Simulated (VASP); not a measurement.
Here is a VASP 6.6.1 calculation.

Contents of INCAR:

```
PREC = Accurate
ENCUT = 520
EDIFF = 1E-6
ISMEAR = 0
SIGMA = 0.1
LREAL = F
LASPH = T
NELM = 150
ALGO = Normal
ISIF = 2
LWAVE = F
LCHARG = F
ISPIN = 2
MAGMOM = 3.76 0.37
LORBIT = 11
LMAXMIX = 4
GGA = PS
NBANDS = 18
```

Contents of KPOINTS:

```
regular mesh
0
Gamma
  18 18 18
```

Contents of POSCAR:

```
FeO
1.0
    1.4701794733      0.8488085147      2.4019713090
   -1.4701794733      0.8488085147      2.4019713090
    0.0000000000     -1.6976170293      2.4019713090
Fe O
1 1
Direct
    0.0000000000      0.0000000000      0.0000000000
    0.5000000000      0.5000000000      0.5000000000
```

Potentials or basis: VASP PAW PBE potentials, release 64 (Fe, O).

Command:

```sh
$ cat potpaw_PBE.64/Fe/POTCAR potpaw_PBE.64/O/POTCAR > POTCAR
$ mpirun -np 1 vasp_std > vasp.out
```

(1) What does it give for the net moment?

(2) What does it give for the pressure?

(3) What does it give for the site moments?

Results:

(1) 3.95 μB per cell.

(2) 14.8 GPa.

(3) Fe +3.56; O +0.31 μB.

Caveat: the cell stands under pressure; the PAW data sets were made with another functional, which shifts forces and pressure a little; a cell with one magnetic atom can't hold antiferromagnetic order, which such compounds often take.

Time and hardware: the PBEsol single point behind this (2 atoms in its input) took 4.7 min on one MPI rank of Intel Xeon 8481C. The host was shared with other jobs, which can slow a run.
